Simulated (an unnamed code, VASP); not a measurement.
**Two plane-wave programs on BaRh2**

File INCAR:

```
PREC = Accurate
ENCUT = 520
EDIFF = 1E-6
ISMEAR = 1
SIGMA = 0.1
LREAL = F
LASPH = T
NELM = 100
ALGO = Normal
ISIF = 2
LWAVE = F
LCHARG = T
LELF = T
LVHAR = T
NBANDS = 49
```

KPOINTS

```
Automatic mesh
0
Gamma
  5 5 5
```

File POSCAR:

```
BaRh2
1.0
    0.0000000000      3.9574050000      3.9574050000
    3.9574050000      0.0000000000      3.9574050000
    3.9574050000      3.9574050000      0.0000000000
Ba Rh
2 4
Direct
    0.5000000000      0.5000000000      0.5000000000
    0.7500000000      0.7500000000      0.7500000000
    0.1250000000      0.1250000000      0.6250000000
    0.1250000000      0.6250000000      0.1250000000
    0.1250000000      0.1250000000      0.1250000000
    0.6224730916      0.1275269084      0.1224730916
```

Input for the unnamed code:

```yaml
crystal:
  lattice:
    - [0.0, 3.957405, 3.957405]
    - [3.957405, 0.0, 3.957405]
    - [3.957405, 3.957405, 0.0]
  atoms:
    - { symbol: Ba, position: [0.5, 0.5, 0.5] }
    - { symbol: Ba, position: [0.75, 0.75, 0.75] }
    - { symbol: Rh, position: [0.125, 0.125, 0.625] }
    - { symbol: Rh, position: [0.125, 0.625, 0.125] }
    - { symbol: Rh, position: [0.125, 0.125, 0.125] }
    - { symbol: Rh, position: [0.6224730915840052, 0.12752690841599482, 0.12247309158400517] }
basis:
  ecutwfc: 550.0
kpoints:
  mp_grid:
    grid: [5, 5, 5]
hamiltonian:
  xc: lda
scf:
  occupations:
    method: cold
output:
  forces: true
```

Alike in both runs: task single point; functional LDA; k mesh 5 × 5 × 5; no spin polarisation.

```csv
,VASP,unnamed code
version,VASP 6.6.1,unnamed code
potentials or method,"VASP PAW LDA potentials, release 64 (Ba_sv, Rh_pv), cutoff 520 eV","plane waves, PAW"
occupations,"methfessel-paxton of order 1, width 0.1 eV",cold
valence electrons in the cell,80,88
```

The unnamed code gave:

```
rms of the force components (eV/Å) : 0.016
```

Task: Which values does VASP return?

Result: rms of the force components (eV/Å): 0.018.

LDA's correlation is that of Perdew and Zunger in VASP and of Perdew and Wang (1992) in the unnamed code. Atom by atom the forces differ by 0.002 eV/Å (rms over components). VASP's potentials hold 80 valence electrons a cell and the unnamed code's 88, so a difference there can come from the potentials and not from the codes.

Spin-orbit coupling is off throughout.
